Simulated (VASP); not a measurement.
# ReP (Fm-3m) in VASP: notebook

The runs below take ReP through single point, with PBEsol.

Everything below comes from runs of VASP 6.6.1. Logs are shortened: lines on timing, memory, paths and dates and some standing lists are left out, and cuts for length are marked.

## Step 1: The cell of the first run

Symmetry: Fm-3m, No. 225, cubic system. Conventional cell: a = 4.802 Å, b = 4.802 Å, c = 4.802 Å, α = 90.00°, β = 90.00°, γ = 90.00°. Re (site symmetry m-3m) has 6 P at 2.40 Å within 3.2 Å. Within 3.2 Å of P (site symmetry m-3m) lie 6 Re at 2.40 Å.

## Step 2: Single point, PBEsol (13.84 Å³/atom)

Contents of INCAR:

```
SYSTEM = ReP
PREC     = Accurate       ! precision mode
ENCUT    = 520            ! plane-wave cutoff, eV
EDIFF    = 1E-6           ! SCF threshold, eV
ISMEAR   = 0              ! smearing method
SIGMA    = 0.05           ! smearing width, eV
LREAL    = .False.        ! projectors in reciprocal space
LASPH    = .True.         ! aspherical terms in the spheres
NELM     = 100            ! most SCF steps
ALGO     = Normal         ! electronic algorithm
ISIF     = 2              ! what is computed and relaxed
LWAVE    = .False.        ! write WAVECAR
LCHARG   = .False.        ! write CHGCAR
GGA      = PS             ! functional
NBANDS   = 13             ! bands
```

Contents of KPOINTS:

```
regular mesh
0
Gamma
  12 12 12
  0 0 0
```

Contents of POSCAR:

```
ReP
1.0
    0.0000000000      2.4012006781      2.4012006781
    2.4012006781      0.0000000000      2.4012006781
    2.4012006781      2.4012006781      0.0000000000
Re P
1 1
Direct
    0.5000000000      0.5000000000      0.5000000000
    0.0000000000      0.0000000000      0.0000000000
```

Potentials or basis: VASP PAW PBE potentials, release 64 (Re, P).

Run with:

```
> cat potpaw_PBE.64/Re/POTCAR potpaw_PBE.64/P/POTCAR > POTCAR
> mpirun -np 1 vasp_std > vasp.out
```

OUTCAR:

```text
SYSTEM = ReP
   PREC = Accurate
   ENCUT = 520
   EDIFF = 1E-6
   ISMEAR = 0
   LREAL = .False.
   LASPH = .True.
   NELM = 100
   ISIF = 2
   GGA = PS

 ion  position               nearest neighbor table
   1  0.500  0.500  0.500-   2 2.40   2 2.40   2 2.40   2 2.40   2 2.40   2 2.40
   2  0.000  0.000  0.000-   1 2.40   1 2.40   1 2.40   1 2.40   1 2.40   1 2.40

  LATTYP: Found a face centered cubic cell.
 ALAT       =     4.8024013562

  Lattice vectors:

 A1 = (   0.0000000000,   2.4012006781,   2.4012006781)
 A2 = (   2.4012006781,   0.0000000000,   2.4012006781)
 A3 = (   2.4012006781,   2.4012006781,   0.0000000000)

Analysis of symmetry for initial positions (statically):
=====================================================================
 Subroutine PRICEL returns:
 Original cell was already a primitive cell.

 Routine SETGRP: Setting up the symmetry group for a
 face centered cubic supercell.

 Subroutine GETGRP returns: Found 48 space group operations
 (whereof 48 operations were pure point group operations)
 out of a pool of 48 trial point group operations.

The static configuration has the point symmetry O_h .

Analysis of symmetry for dynamics (positions and initial velocities):
=====================================================================
 Subroutine PRICEL returns:
 Original cell was already a primitive cell.

 Routine SETGRP: Setting up the symmetry group for a
 face centered cubic supercell.

 Subroutine GETGRP returns: Found 48 space group operations
 (whereof 48 operations were pure point group operations)
 out of a pool of 48 trial point group operations.

The dynamic configuration has the point symmetry O_h .

 Subroutine INISYM returns: Found 48 space group operations
 (whereof 48 operations are pure point group operations),
 and found     1 'primitive' translations

----------------------------------------------------------------------------------------

                                     Primitive cell

  volume of cell :      27.6895

  direct lattice vectors                    reciprocal lattice vectors
     0.000000000  2.401200678  2.401200678    -0.208229160  0.208229160  0.208229160
     2.401200678  0.000000000  2.401200678     0.208229160 -0.208229160  0.208229160
     2.401200678  2.401200678  0.000000000     0.208229160  0.208229160 -0.208229160

  length of vectors
     3.395810565  3.395810565  3.395810565     0.360663485  0.360663485  0.360663485

  position of ions in fractional coordinates (direct lattice)
     0.500000000  0.500000000  0.500000000
     0.000000000  0.000000000  0.000000000

  ion indices of the primitive-cell ions
   primitive index   ion index
                 1           1
                 2           2

----------------------------------------------------------------------------------------

 KPOINTS: regular mesh

Automatic generation of k-mesh.
 Grid dimensions read from file:
 generate k-points for:   12   12   12

 Generating k-lattice:

  Cartesian coordinates                     Fractional coordinates (reciprocal lattice)
    -0.017352430  0.017352430  0.017352430     0.083333333  0.000000000  0.000000000
     0.017352430 -0.017352430  0.017352430     0.000000000  0.083333333  0.000000000
     0.017352430  0.017352430 -0.017352430     0.000000000  0.000000000  0.083333333

  Length of vectors
     0.030055290  0.030055290  0.030055290

  Shift w.r.t. Gamma in fractional coordinates (k-lattice)
     0.000000000  0.000000000  0.000000000

 Subroutine IBZKPT returns following result:
 ===========================================

 Found     72 irreducible k-points:

 Following reciprocal coordinates:
            Coordinates               Weight
  0.000000  0.000000  0.000000      1.000000
  0.083333  0.000000  0.000000      8.000000
  0.166667  0.000000  0.000000      8.000000
  0.250000  0.000000  0.000000      8.000000
  0.333333  0.000000  0.000000      8.000000
  0.416667  0.000000  0.000000      8.000000
[... 16 lines left out ...]
  0.500000  0.166667  0.000000     24.000000
 -0.416667  0.166667  0.000000     24.000000
 [... further k-points ...]
   k-points           NKPTS =     72   k-points in BZ     NKDIM =     72   number of bands    NBANDS=     13
   number of dos      NEDOS =    301   number of ions     NIONS =      2
   total plane-waves  NPLWV =  21952
   dimension x,y,z NGX =    28 NGY =   28 NGZ =   28
   dimension x,y,z NGXF=    56 NGYF=   56 NGZF=   56
   ions per type =               1   1
   NGX,Y,Z   is equivalent  to a cutoff of  13.71, 13.71, 13.71 a.u.
   NGXF,Y,Z  is equivalent  to a cutoff of  27.42, 27.42, 27.42 a.u.
 SYSTEM =  ReP
   PREC   = accura    normal or accurate (medium, high low for compatibility)
   ISTART =      0    job   : 0-new  1-cont  2-samecut
   ICHARG =      2    charge: 1-file 2-atom 10-const
   ISPIN  =      1    spin polarized calculation?
   LNONCOLLINEAR =      F non collinear calculations
   LSORBIT =      F    spin-orbit coupling
   LASPH  =      T    aspherical Exc in radial PAW
   ENCUT  =  520.0 eV  38.22 Ry    6.18 a.u.   6.31  6.31  6.31*2*pi/ulx,y,z
   NELM   =    100;   NELMIN=  2; NELMDL= -5     # of ELM steps
   EDIFF  = 0.1E-05   stopping-criterion for ELM
   LREAL  =      F    real-space projection
   EDIFFG = 0.1E-04   stopping-criterion for IOM
   NSW    =      0    number of steps for IOM
   IBRION =     -1    ionic relax: 0-MD 1-quasi-New 2-CG
   NFREE  =      0    steps in history (QN), initial steepest desc. (CG)
   ISIF   =      2    stress and relaxation
   ISYM   =      2    0-nonsym 1-usesym 2-fastsym
   POTIM  = 0.5000    time-step for ionic-motion
   TEBEG  =    0.0;   TEEND  =   0.0 temperature during run
   PSTRESS=    0.0 pullay stress
   NELECT =      12.0000    total number of electrons
   NUPDOWN=      -1.0000    fix difference up-down
   EMIN   =  10.00;   EMAX   =-10.00  energy-range for DOS
   EFERMI =   0.00;   METHOD = LEGACY
   ISMEAR =     0;   SIGMA  =   0.05  broadening in eV -4-tet -1-fermi 0-gaus
   EFERMI_NEDOS =   21; number of points for ismear=-14 and -15
   IALGO  =     38    algorithm
   IMIX   =      4    mixing-type and parameters
     AMIX     =   0.40;   BMIX     =  1.00
     AMIX_MAG =   1.60;   BMIX_MAG =  1.00
  volume/ion in A,a.u.               =      13.84        93.43
  Fermi-wavevector in a.u.,A,eV,Ry     =   1.238883  2.341148 20.882628  1.534830
  Thomas-Fermi vector in A             =   2.373389
   LORBIT       =      0    0 simple, 1 ext, 2 COOP (PROOUT), +10 PAW based schemes
   GGA     = PS    functional components
   LHFCALC =     F    Hartree Fock is set to
   AEXX    =    0.0000 exact exchange contribution
   IVDW    =     0    specifies the selected vdW correction
   LEPSILON=     F    determine dielectric tensor
   LRPA    =     F    only Hartree local field effects (RPA)
 non-spin polarized calculation
 Gauss-broadening in eV      SIGMA  =   0.05
  energy-cutoff  :      520.00
  volume of cell :       27.69
 maximum number of plane-waves:       760
 NGX is ok and might be reduce to    28

 number of electron      11.9999999 magnetization

 Free energy of the ion-electron system (eV)
  ---------------------------------------------------
  ext. energy  EPLUGINS =         0.00000000
  ---------------------------------------------------
  free energy    TOTEN  =       -17.90254058 eV

  energy without entropy =      -17.89927308  energy(sigma->0) =      -17.90090683

 E-fermi :   9.8627     XC(G=0): -12.8508

 val. band max:        9.8301798477   @ k =   0.5000   0.2500   0.0000
 cond. band min:       9.8631241412   @ k =   0.1667   0.0833   0.0000
 fundamental gap:      0.0329442935
 Fermi energy:         9.8627039526

 k-point     1 :       0.0000    0.0000    0.0000
  band No.  band energies     occupation
      1      -5.3955      2.00000
      2       6.6412      2.00000
      3       6.6412      2.00000
      4       6.6412      2.00000
      5       7.1464      2.00000
      6       7.1464      2.00000
      7       9.5995      2.00000
      8       9.5995      2.00000
      9       9.5995      2.00000
     10      16.7220      0.00000
     11      18.5970      0.00000
     12      24.0138      0.00000
     13      24.0138      0.00000

 k-point     2 :       0.0833    0.0000    0.0000
  band No.  band energies     occupation
      1      -5.2467      2.00000
      2       6.2647      2.00000
      3       6.4745      2.00000
      4       6.4745      2.00000
      5       6.9256      2.00000
      6       6.9256      2.00000
      7       9.5029      2.00000
      8      10.3046      0.00000
      9      10.3046      0.00000
     10      17.2267      0.00000
     11      18.8571      0.00000
     12      23.1627      0.00000
     13      23.5533      0.00000

 k-point     3 :       0.1667    0.0000    0.0000
  band No.  band energies     occupation
      1      -4.8092      2.00000
      2       5.2724      2.00000
      3       5.6586      2.00000
      4       5.6586      2.00000
      5       7.2596      2.00000
      6       7.2596      2.00000
      7       9.3811      2.00000
      8      11.7152      0.00000
      9      11.7152      0.00000
     10      18.1409      0.00000
     11      19.3019      0.00000
     12      22.2263      0.00000
     13      22.2344      0.00000
[... 305 lines left out ...]
 k-point    23 :       0.5000    0.1667    0.0000
  band No.  band energies     occupation
      1      -2.0347      2.00000
      2       1.4257      2.00000
      3       3.8102      2.00000
      4       4.3005      2.00000
      5       8.5641      2.00000
      6       9.7253      1.99990
      7      10.3193      0.00000
      8      13.8746      0.00000
      9      14.0321      0.00000
     10      15.7901      0.00000
     11      18.4894      0.00000
     12      19.4775      0.00000
     13      20.9092      0.00000

 k-point    24 :      -0.4167    0.1667    0.0000
  band No.  band energies     occupation
      1      -1.8339      2.00000
      2       1.1917      2.00000
      3       3.8333      2.00000
      4       4.0825      2.00000
      5       9.3229      2.00000
      6       9.4013      2.00000
      7      10.0704      0.00000
      8      13.6541      0.00000
      9      14.8272      0.00000
     10      15.2098      0.00000
     11      18.8978      0.00000
     12      19.5161      0.00000
     13      21.2616      0.00000

 [... further k-points ...]

------------------------ aborting loop because EDIFF is reached ----------------------------------------

  FORCE on cell =-STRESS in cart. coord.  units (eV):
  Direction    XX          YY          ZZ          XY          YZ          ZX
  --------------------------------------------------------------------------------------
  -------------------------------------------------------------------------------------
  Total        2.1805300      2.1805300      2.1805300     -0.0000000      0.0000000      0.0000000
  in kB      126.1703431    126.1703431    126.1703431     -0.0000000      0.0000000      0.0000000
  external PRESSURE =     126.1703431 kB  Pullay stress =       0.0000000 kB

 VOLUME and BASIS-vectors are now :
 -----------------------------------------------------------------------------
  energy-cutoff  :      520.00
  volume of cell :       27.69
      direct lattice vectors                 reciprocal lattice vectors
     0.000000000  2.401200678  2.401200678    -0.208229160  0.208229160  0.208229160
     2.401200678  0.000000000  2.401200678     0.208229160 -0.208229160  0.208229160
     2.401200678  2.401200678  0.000000000     0.208229160  0.208229160 -0.208229160

 POSITION                                       TOTAL-FORCE (eV/Angst)
 -----------------------------------------------------------------------------------
      2.40120      2.40120      2.40120        -0.000000      0.000000     -0.000000
      0.00000      0.00000      0.00000         0.000000     -0.000000      0.000000
 -----------------------------------------------------------------------------------
    total drift:                                0.000000      0.000000      0.000000

  FREE ENERGIE OF THE ION-ELECTRON SYSTEM (eV)
  ---------------------------------------------------
  free  energy   TOTEN  =       -17.9025405848 eV

  energy  without entropy=      -17.8992730794  energy(sigma->0) =      -17.90090683
```

It took 20 s on 1 thread of Intel Xeon 8481C, shared host; peak memory 0.18 GiB.

Results:

* Free energy: -17.9025 eV
* Pressure: 12.6 GPa
* Band gap on the k mesh: zero (bands 6 and 7 overlap by 0.81 eV)

Levels at points of the mesh, in eV from the Fermi level:
| k point | band 4 | band 5 | band 6 | band 7 | band 8 | band 9 |
| --- | --- | --- | --- | --- | --- | --- |
| (0.00, 0.00, 0.00) | -3.22 | -2.72 | -2.72 | -0.26 | -0.26 | -0.26 |
| (0.50, 0.00, 0.00) | -6.03 | -0.25 | -0.25 | 0.69 | 3.22 | 6.30 |
| (0.50, 0.50, 0.00) | -2.63 | -2.63 | -1.47 | 0.55 | 0.59 | 0.59 |

Caveat: the cell stands under pressure; the PAW data sets were made with another functional, which shifts forces and pressure a little; spin-orbit coupling is left out, which moves the levels of the heavy elements.

(Continued in part 2 of 2.)

The gap in the log of VASP goes by the Fermi energy; the results here count the filled bands.